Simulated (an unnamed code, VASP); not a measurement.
# One calculation of Mg4Se, two programs

```
Mg Se
1.0
    -2.68695    2.68695    4.43616
     2.68695   -2.68695    4.43616
     2.68695    2.68695   -4.43616
Mg Se
4 1
Direct
  0.70579 0.70579 0.00000
  0.50000 0.00000 0.50000
  0.00000 0.50000 0.50000
  0.29421 0.29421 0.00000
  0.00000 0.00000 0.00000
```

Change from the starting cell: species swapped into the PbF4 type (I4/mmm, No. 139).

Alike in both runs: functional PBE; k mesh 10 × 10 × 10; occupations gaussian, width 0.1 eV; no spin polarisation.

The unnamed code relaxed the structure, and its values are those at the end. VASP's run is a single point on that final structure, the one shown.

|  | VASP | unnamed code |
| --- | --- | --- |
| version | VASP 6.6.1 | unnamed code |
| potentials or method | VASP PAW PBE potentials, release 64 (Mg, Se) | scalar-relativistic, plane waves, PAW |
| plane-wave cutoff (eV) | 520 | 420 |
| valence electrons in the cell | 14 | 56 |

|  | VASP | unnamed code | unnamed code less VASP |
| --- | --- | --- | --- |
| gap on the k mesh at the Fermi level (eV) | none | none | - |
| pressure (GPa) | -0.1 | 0.0 | +0.07 |

A gap of «none» marks a metal or a gap that the smearing closes. With one functional, cell and mesh, what is left measures potentials, basis and numerics. VASP's potentials hold 14 valence electrons a cell and the unnamed code's 56, so a difference there can come from the potentials and not from the codes.

Cost of the runs:

- unnamed code: 167 s of wall time on 1 thread of an Arm Neoverse V2, started by `dft run input.yaml --threads 1 --pin off --max-ram 2560MiB --backend cpu --events-out ev --progress --plain --runs-dir out`.

Each run was timed once on a shared host, so it is rough. The unnamed code's time covers its whole relaxation, of 7 steps. The unnamed code was a development build.
